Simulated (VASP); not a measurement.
Write the native input for VASP 6.6.1 that does the following.

```
Task                   : single point
Functional             : PBE
Potentials or basis    : VASP PAW PBE potentials, release 64 (Sn_d, S, N, C)
Cutoff                 : 520 eV
k mesh                 : 3 × 3 × 2
Occupations            : methfessel-paxton, width 0.15 eV
Spin                   : no spin polarisation
Dipole correction      : no
Further INCAR settings : ALGO = Normal; EDIFF = 1e-06; NBANDS = 57
```

The structure of SnC2S2N2 lies in POSCAR:

```
SnC2S2N2
1.0
    4.9428180000      0.0000000000      0.0000000000
   -0.3230990000      5.7342240000      0.0000000000
   -1.3138200000     -1.9339510000     10.0488870000
Sn S N C
2 4 4 4
Direct
    0.6697598482      0.1880993587      0.2517638023
    0.3266546971      0.8129519594      0.7540034036
    0.2944939465      0.8549281324      0.0852366038
    0.7561258067      0.1616597845      0.9061090049
    0.1470054068      0.2813076811      0.6450516361
    0.8150963863      0.7023461676      0.3529423706
    0.3624260233      0.3969923670      0.1360666112
    0.6491241133      0.6034143599      0.8466668000
    0.4261130915      0.2208306354      0.4248925279
    0.5662735183      0.7900473971      0.5816873053
    0.3419967680      0.5869558398      0.1092645385
    0.6823574514      0.4155812773      0.8723065549
    0.3163432792      0.2427540704      0.5207392620
    0.6561922462      0.7305118034      0.4816064704
```

One way to write it, as run:

INCAR

```
ALGO     = Normal         # electronic algorithm
EDIFF    = 1E-6           # SCF threshold, eV
ENCUT    = 520            # plane-wave cutoff, eV
GGA      = PE             # functional
ISIF     = 2              # what is computed and relaxed
ISMEAR   = 1              # smearing method
LASPH    = True           # aspherical terms in the spheres
LCHARG   = True           # write CHGCAR
LELF     = True           # ELF
LREAL    = False          # projectors in reciprocal space
LVHAR    = True         
LWAVE    = False          # write WAVECAR
NBANDS   = 57             # bands
NELM     = 100            # most SCF steps
PREC     = Accurate       # precision mode
SIGMA    = 0.15           # smearing width, eV
```

KPOINTS

```
k-points
0
Gamma
  3 3 2
```

Potentials or basis: VASP PAW PBE potentials, release 64 (Sn_d, S, N, C).

Command:

```bash
$ cat potpaw_PBE.64/Sn_d/POTCAR potpaw_PBE.64/S/POTCAR potpaw_PBE.64/N/POTCAR potpaw_PBE.64/C/POTCAR > POTCAR
$ mpirun -np 1 vasp_std > vasp.out
```

It gave:

```
Pressure               : 2.4 GPa
Largest force          : 1.680 eV/Å
Band gap on the k mesh : 2.76 eV
```

Caveat: the k points lie up to 0.43 Å⁻¹ apart; spin-orbit coupling is left out, which moves the levels of the heavy elements; forces of over 1 eV/Å act on the atoms, so gaps and moduli don't describe the material at rest.

Wall time 3.8 min on 1 thread of AMD EPYC 9R14 (Zen 4) (shared host), peak memory 0.43 GiB.
